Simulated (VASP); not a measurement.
# MnSi3 (Fm-3m) in VASP: single point with PBE

Aim: the single point of MnSi3 with PBE.

Program: VASP 6.6.1. These are calculated values, not measurements. Logs are shortened: lines on timing, memory, paths and dates and some standing lists are left out, and cuts for length are marked.

## 1. The cell of the first run

It takes space group Fm-3m (No. 225, cubic). The conventional cell has a = 5.825 Å, b = 5.825 Å, c = 5.825 Å, α = 90.00°, β = 90.00°, γ = 90.00°. Mn (site symmetry m-3m) has 14 Si at 2.52 to 2.91 Å within 3.3 Å. Within 3.3 Å of Si (site symmetry -43m) lie 4 Mn at 2.52 Å and 10 Si at 2.52 to 2.91 Å. Within 3.3 Å of Si (site symmetry m-3m) lie 8 Si at 2.52 Å and 6 Mn at 2.91 Å.

## 2. Single point, PBE, collinear spin, ferromagnetic start

INCAR reads:

```
SYSTEM = MnSi3
  PREC = Accurate
  ENCUT = 500
  EDIFF = 1E-6
  ISMEAR = 0
  SIGMA = 0.2
  LREAL = .False.
  LASPH = .True.
  NELM = 200
  ALGO = Normal
  ISIF = 2
  LWAVE = .False.
  LCHARG = .False.
  ISPIN = 2
  MAGMOM = 4 0 0 0
  LORBIT = 11
  LMAXMIX = 4
  GGA = PE
  NBANDS = 24
  GGA_COMPAT = .False.
```

KPOINTS reads:

```
Automatic mesh
0
Gamma
  6 6 6
  0 0 0
```

POSCAR reads:

```
MnSi3
1.0
    0.0000000000      2.9124778546      2.9124778546
    2.9124778546      0.0000000000      2.9124778546
    2.9124778546      2.9124778546      0.0000000000
Mn Si
1 3
Direct
    0.0000000000      0.0000000000      0.0000000000
    0.2500000000      0.2500000000      0.2500000000
    0.5000000000      0.5000000000      0.5000000000
    0.7500000000      0.7500000000      0.7500000000
```

Potentials or basis: VASP PAW PBE potentials, release 64 (Mn_pv, Si).

Run with:

```
$ cat potpaw_PBE.64/Mn_pv/POTCAR potpaw_PBE.64/Si/POTCAR > POTCAR
$ mpirun -np 1 vasp_std > vasp.out
```

OUTCAR:

```text
SYSTEM = MnSi3
   PREC = Accurate
   ENCUT = 500
   EDIFF = 1E-6
   ISMEAR = 0
   LREAL = .False.
   LASPH = .True.
   NELM = 200
   ISIF = 2
   ISPIN = 2
   LORBIT = 11
   GGA = PE

 ion  position               nearest neighbor table
   1  0.000  0.000  0.000-   4 2.52   4 2.52   4 2.52   2 2.52   2 2.52   2 2.52   4 2.52   2 2.52
                             3 2.91   3 2.91   3 2.91   3 2.91   3 2.91   3 2.91
   2  0.250  0.250  0.250-   1 2.52   1 2.52   1 2.52   3 2.52   3 2.52   3 2.52   3 2.52   1 2.52
                             4 2.91   4 2.91   4 2.91   4 2.91   4 2.91   4 2.91
   3  0.500  0.500  0.500-   2 2.52   2 2.52   2 2.52   4 2.52   4 2.52   4 2.52   4 2.52   2 2.52
                             1 2.91   1 2.91   1 2.91   1 2.91   1 2.91   1 2.91
   4  0.750  0.750  0.750-   3 2.52   3 2.52   3 2.52   1 2.52   1 2.52   1 2.52   3 2.52   1 2.52
                             2 2.91   2 2.91   2 2.91   2 2.91   2 2.91   2 2.91

  LATTYP: Found a face centered cubic cell.
 ALAT       =     5.8249557092

  Lattice vectors:

 A1 = (   0.0000000000,   2.9124778546,   2.9124778546)
 A2 = (   2.9124778546,   0.0000000000,   2.9124778546)
 A3 = (   2.9124778546,   2.9124778546,   0.0000000000)

Analysis of symmetry for initial positions (statically):
=====================================================================
 Subroutine PRICEL returns:
 Original cell was already a primitive cell.

 Routine SETGRP: Setting up the symmetry group for a
 face centered cubic supercell.

 Subroutine GETGRP returns: Found 48 space group operations
 (whereof 48 operations were pure point group operations)
 out of a pool of 48 trial point group operations.

The static configuration has the point symmetry O_h .

Analysis of symmetry for dynamics (positions and initial velocities):
=====================================================================
 Subroutine PRICEL returns:
 Original cell was already a primitive cell.

 Routine SETGRP: Setting up the symmetry group for a
 face centered cubic supercell.

 Subroutine GETGRP returns: Found 48 space group operations
 (whereof 48 operations were pure point group operations)
 out of a pool of 48 trial point group operations.

The dynamic configuration has the point symmetry O_h .

Analysis of structural, dynamic, and magnetic symmetry:
=====================================================================
 Subroutine PRICEL returns:
 Original cell was already a primitive cell.

 Routine SETGRP: Setting up the symmetry group for a
 face centered cubic supercell.

 Subroutine GETGRP returns: Found 48 space group operations
 (whereof 48 operations were pure point group operations)
 out of a pool of 48 trial point group operations.

The overall configuration has the point symmetry O_h .

 Subroutine INISYM returns: Found 48 space group operations
 (whereof 48 operations are pure point group operations),
 and found     1 'primitive' translations

----------------------------------------------------------------------------------------

                                     Primitive cell

  volume of cell :      49.4103

  direct lattice vectors                    reciprocal lattice vectors
     0.000000000  2.912477855  2.912477855    -0.171675125  0.171675125  0.171675125
     2.912477855  0.000000000  2.912477855     0.171675125 -0.171675125  0.171675125
     2.912477855  2.912477855  0.000000000     0.171675125  0.171675125 -0.171675125

  length of vectors
     4.118865682  4.118865682  4.118865682     0.297350039  0.297350039  0.297350039

  position of ions in fractional coordinates (direct lattice)
     0.000000000  0.000000000  0.000000000
     0.250000000  0.250000000  0.250000000
     0.500000000  0.500000000  0.500000000
     0.750000000  0.750000000  0.750000000

  ion indices of the primitive-cell ions
   primitive index   ion index
                 1           1
                 2           2
                 3           3
                 4           4

----------------------------------------------------------------------------------------

 KPOINTS: Automatic mesh

Automatic generation of k-mesh.
 Grid dimensions read from file:
 generate k-points for:    6    6    6

 Generating k-lattice:

  Cartesian coordinates                     Fractional coordinates (reciprocal lattice)
    -0.028612521  0.028612521  0.028612521     0.166666667  0.000000000  0.000000000
     0.028612521 -0.028612521  0.028612521     0.000000000  0.166666667  0.000000000
     0.028612521  0.028612521 -0.028612521     0.000000000  0.000000000  0.166666667

  Length of vectors
     0.049558340  0.049558340  0.049558340

  Shift w.r.t. Gamma in fractional coordinates (k-lattice)
     0.000000000  0.000000000  0.000000000

 Subroutine IBZKPT returns following result:
 ===========================================

 Found     16 irreducible k-points:

 Following reciprocal coordinates:
            Coordinates               Weight
  0.000000  0.000000  0.000000      1.000000
  0.166667  0.000000  0.000000      8.000000
  0.333333  0.000000  0.000000      8.000000
  0.500000  0.000000  0.000000      4.000000
  0.166667  0.166667  0.000000      6.000000
  0.333333  0.166667  0.000000     24.000000
[... 8 lines left out ...]
 -0.333333  0.333333  0.166667     24.000000
 -0.333333  0.500000  0.166667     12.000000
   k-points           NKPTS =     16   k-points in BZ     NKDIM =     16   number of bands    NBANDS=     24
   number of dos      NEDOS =    301   number of ions     NIONS =      4
   total plane-waves  NPLWV =  27000
   dimension x,y,z NGX =    30 NGY =   30 NGZ =   30
   dimension x,y,z NGXF=    60 NGYF=   60 NGZF=   60
   ions per type =               1   3
   NGX,Y,Z   is equivalent  to a cutoff of  12.11, 12.11, 12.11 a.u.
   NGXF,Y,Z  is equivalent  to a cutoff of  24.22, 24.22, 24.22 a.u.
 SYSTEM =  MnSi3
   PREC   = accura    normal or accurate (medium, high low for compatibility)
   ISTART =      0    job   : 0-new  1-cont  2-samecut
   ICHARG =      2    charge: 1-file 2-atom 10-const
   ISPIN  =      2    spin polarized calculation?
   LNONCOLLINEAR =      F non collinear calculations
   LSORBIT =      F    spin-orbit coupling
   LASPH  =      T    aspherical Exc in radial PAW
   ENCUT  =  500.0 eV  36.75 Ry    6.06 a.u.   7.51  7.51  7.51*2*pi/ulx,y,z
   NELM   =    200;   NELMIN=  2; NELMDL= -5     # of ELM steps
   EDIFF  = 0.1E-05   stopping-criterion for ELM
   LREAL  =      F    real-space projection
   EDIFFG = 0.1E-04   stopping-criterion for IOM
   NSW    =      0    number of steps for IOM
   IBRION =     -1    ionic relax: 0-MD 1-quasi-New 2-CG
   NFREE  =      0    steps in history (QN), initial steepest desc. (CG)
   ISIF   =      2    stress and relaxation
   ISYM   =      2    0-nonsym 1-usesym 2-fastsym
   POTIM  = 0.5000    time-step for ionic-motion
   TEBEG  =    0.0;   TEEND  =   0.0 temperature during run
   PSTRESS=    0.0 pullay stress
   NELECT =      25.0000    total number of electrons
   NUPDOWN=      -1.0000    fix difference up-down
   EMIN   =  10.00;   EMAX   =-10.00  energy-range for DOS
   EFERMI =   0.00;   METHOD = LEGACY
   ISMEAR =     0;   SIGMA  =   0.20  broadening in eV -4-tet -1-fermi 0-gaus
   EFERMI_NEDOS =   21; number of points for ismear=-14 and -15
   IALGO  =     38    algorithm
   IMIX   =      4    mixing-type and parameters
     AMIX     =   0.40;   BMIX     =  1.00
     AMIX_MAG =   1.60;   BMIX_MAG =  1.00
  volume/ion in A,a.u.               =      12.35        83.36
  Fermi-wavevector in a.u.,A,eV,Ry     =   1.304514  2.465175 23.153820  1.701758
  Thomas-Fermi vector in A             =   2.435445
   LORBIT       =     11    0 simple, 1 ext, 2 COOP (PROOUT), +10 PAW based schemes
   GGA     = PE    functional components
   LHFCALC =     F    Hartree Fock is set to
   AEXX    =    0.0000 exact exchange contribution
   IVDW    =     0    specifies the selected vdW correction
   LEPSILON=     F    determine dielectric tensor
   LRPA    =     F    only Hartree local field effects (RPA)
 spin polarized calculation
 Gauss-broadening in eV      SIGMA  =   0.20
  energy-cutoff  :      500.00
  volume of cell :       49.41
 maximum number of plane-waves:      1278
   NGX = 15   NGY = 15   NGZ = 15

 number of electron      25.0000003 magnetization       0.0020522

 Free energy of the ion-electron system (eV)
  ---------------------------------------------------
  ext. energy  EPLUGINS =         0.00000000
  ---------------------------------------------------
  free energy    TOTEN  =       -24.07921496 eV

  energy without entropy =      -24.03565414  energy(sigma->0) =      -24.05743455

 E-fermi :  11.1478     XC(G=0): -12.1807

 val. band max:       11.0205734278   @ k =  -0.3333   0.1667   0.0000
 cond. band min:      11.1700360995   @ k =   0.5000   0.3333   0.1667
 fundamental gap:      0.1494626717
 Fermi energy:        11.1477637760

 spin component 1

 k-point     1 :       0.0000    0.0000    0.0000
  band No.  band energies     occupation
      1     -36.3930      1.00000
      2     -36.3930      1.00000
      3     -36.3930      1.00000
      4      -3.1123      1.00000
      5       7.0079      1.00000
      6       7.0079      1.00000
[... 421 lines left out ...]
     23      21.4873      0.00000
     24      22.2105      0.00000
 Fermi energy:        11.1477637760

 spin component 2

 k-point     1 :       0.0000    0.0000    0.0000
  band No.  band energies     occupation
      1     -36.3903      1.00000
      2     -36.3903      1.00000
      3     -36.3903      1.00000
      4      -3.1125      1.00000
      5       7.0082      1.00000
      6       7.0082      1.00000
[... 421 lines left out ...]
     23      21.4877      0.00000
     24      22.2104      0.00000

------------------------ aborting loop because EDIFF is reached ----------------------------------------

  FORCE on cell =-STRESS in cart. coord.  units (eV):
  Direction    XX          YY          ZZ          XY          YZ          ZX
  --------------------------------------------------------------------------------------
  -------------------------------------------------------------------------------------
  Total       -0.2086529     -0.2086529     -0.2086529     -0.0000000     -0.0000000      0.0000000
  in kB       -6.7657688     -6.7657688     -6.7657688     -0.0000000     -0.0000000      0.0000000
  external PRESSURE =      -6.7657688 kB  Pullay stress =       0.0000000 kB

 VOLUME and BASIS-vectors are now :
 -----------------------------------------------------------------------------
  energy-cutoff  :      500.00
  volume of cell :       49.41
      direct lattice vectors                 reciprocal lattice vectors
     0.000000000  2.912477855  2.912477855    -0.171675125  0.171675125  0.171675125
     2.912477855  0.000000000  2.912477855     0.171675125 -0.171675125  0.171675125
     2.912477855  2.912477855  0.000000000     0.171675125  0.171675125 -0.171675125

 POSITION                                       TOTAL-FORCE (eV/Angst)
 -----------------------------------------------------------------------------------
      0.00000      0.00000      0.00000         0.000000     -0.000000      0.000000
      1.45624      1.45624      1.45624         0.000000     -0.000000     -0.000000
      2.91248      2.91248      2.91248         0.000000     -0.000000      0.000000
      4.36872      4.36872      4.36872        -0.000000      0.000000      0.000000
 -----------------------------------------------------------------------------------
    total drift:                                0.000000     -0.000000     -0.000000

  FREE ENERGIE OF THE ION-ELECTRON SYSTEM (eV)
  ---------------------------------------------------
  free  energy   TOTEN  =       -24.0792149598 eV

  energy  without entropy=      -24.0356541441  energy(sigma->0) =      -24.05743455

 total charge

# of ion       s       p       d       tot
------------------------------------------
    1        0.332   6.310   5.261  11.903
    2        0.775   0.804   0.000   1.579
    3        0.786   0.770   0.000   1.556
    4        0.775   0.804   0.000   1.579
--------------------------------------------------
tot          2.667   8.688   5.261  16.617

 magnetization (x)

# of ion       s       p       d       tot
------------------------------------------
    1       -0.000   0.000   0.002   0.002
    2       -0.000  -0.000   0.000  -0.000
    3        0.000  -0.000   0.000  -0.000
    4       -0.000  -0.000   0.000  -0.000
--------------------------------------------------
tot          0.000  -0.000   0.002   0.002
```

Run time: 60 s. Hardware: 1 thread of Intel Xeon (Emerald Rapids), shared host; peak memory 0.19 GiB.

What came out:

| Item | Value |
| --- | --- |
| Free energy | -24.0792 eV |
| Pressure | -0.7 GPa |
| Net moment | 0.00 μB per cell |
| Valence electrons inside the program's atomic spheres | Mn 11.90; Si 1.58, 1.56 (each value once) |

Levels at points of the mesh, in eV from the Fermi level:
Spin up:
| k point | band 9 | band 10 | band 11 | band 12 | band 13 | band 14 | band 15 | band 16 |
| --- | --- | --- | --- | --- | --- | --- | --- | --- |
| (0.00, 0.00, 0.00) | -1.96 | -1.96 | -1.96 | -1.44 | -1.44 | 0.41 | 2.43 | 2.43 |
| (0.50, 0.00, 0.00) | -1.96 | -1.96 | -1.80 | -1.05 | -1.05 | 1.46 | 1.46 | 2.78 |
| (0.50, 0.50, 0.00) | -3.19 | -1.01 | -1.01 | -0.64 | 0.58 | 1.50 | 4.97 | 4.97 |
Spin down:
```
           k point  band 10  band 11  band 12  band 13  band 14  band 15
(0.00, 0.00, 0.00)    -1.96    -1.96    -1.44    -1.44     0.41     2.43
(0.50, 0.00, 0.00)    -1.96    -1.80    -1.05    -1.05     1.47     1.47
(0.50, 0.50, 0.00)    -1.01    -1.01    -0.64     0.58     1.50     4.97
```

Caveat: the moments typed at the start vanished in this run.
